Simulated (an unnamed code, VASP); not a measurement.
## Mg2Ge3N in VASP and in the unnamed code

```
Mg Ge N
1.0
     5.09784    0.00000    0.00000
    -2.54892    4.41486    0.00000
     0.00000    0.00000    5.20808
Mg Ge N
2 3 1
Direct
  0.33333 0.66667 0.00000
  0.66667 0.33333 0.00000
  0.50000 0.00000 0.50000
  0.00000 0.50000 0.50000
  0.50000 0.50000 0.50000
  0.00000 0.00000 0.00000
```

Change from the starting cell: species swapped into the EuAl3Cu2 type (P6/mmm, No. 191).

Alike in both runs: task relaxation of cell and atoms; functional PBE; k mesh 12 × 12 × 8; occupations gaussian, width 0.1 eV; no spin polarisation.

```csv
,VASP,unnamed code
version,VASP 6.6.1,unnamed code
potentials or method,"VASP PAW PBE potentials, release 64 (Mg, Ge_d, N)","scalar-relativistic, plane waves, PAW"
plane-wave cutoff (eV),600,420
valence electrons in the cell,51,67
```

```csv
,VASP,unnamed code,unnamed code less VASP
"gap on the k mesh at the Fermi level, each at its own relaxed structure (eV)",none,none,-
relaxed volume (Å³/atom),19.48,19.53,+0.058
relaxed length of the cell vector where the two differ most in proportion (Å),5.279,5.288,+0.0093
```

A gap of «none» marks a metal or a gap that the smearing closes. VASP's potentials hold 51 valence electrons a cell and the unnamed code's 67, so a difference there can come from the potentials and not from the codes.

Time and hardware:

|  | VASP | unnamed code |
| --- | --- | --- |
| wall time | not given | 6.0 min |
| run on | 1 core | 1 thread |
| processor | Intel Xeon 8259CL | Intel Xeon at 2.5 GHz (Skylake/Cascade Lake) |
| launch command | `mpirun -np 1 vasp_std > vasp.out` | `dft run input.yaml --threads 1 --pin off --max-ram 2560MiB --backend cpu --events-out ev --progress --plain --runs-dir out` |

Each time is that of a single run on a host shared with other jobs, which can slow it. The unnamed code's time covers its whole relaxation, of 6 steps. The unnamed code was a development build.
